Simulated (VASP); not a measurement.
Input of a VASP 6.6.1 run:

INCAR

```
SYSTEM = BAs
  PREC = Accurate
  ENCUT = 500
  EDIFF = 1E-6
  ISMEAR = 0
  SIGMA = 0.01
  LREAL = .FALSE.
  LASPH = .TRUE.
  NELM = 120
  ALGO = Normal
  ISIF = 2
  LWAVE = .FALSE.
  LCHARG = .TRUE.
  LELF = .TRUE.
  LVHAR = .TRUE.
  NBANDS = 11
  GGA_COMPAT = .FALSE.
```

File KPOINTS:

```
Automatic mesh
0
G
  10 10 10
  0 0 0
```

POSCAR

```
BAs
1.0
    0.0000000000      2.2501114625      2.2501114625
    2.2501114625      0.0000000000      2.2501114625
    2.2501114625      2.2501114625      0.0000000000
B As
1 1
Direct
    0.0000000000      0.0000000000      0.0000000000
    0.7500000000      0.7500000000      0.7500000000
```

Potentials or basis: VASP PAW LDA potentials, release 64 (B, As).

Launch:

```sh
$ cat potpaw_LDA.64/B/POTCAR potpaw_LDA.64/As/POTCAR > POTCAR
$ mpirun -np 1 vasp_std > vasp.out
```

Q: Predict the band gap on the k mesh.

A: 0.95 eV (least direct gap 3.51 eV).

Q: Predict the pressure.

A: 31.9 GPa.

Caveat: the cell stands under pressure. A k mesh can miss the band edges.

Run time: the LDA single point behind this (2 atoms in its input) needed 6.1 s of wall time on one MPI rank of Intel Xeon 8481C. The host was shared with other jobs.
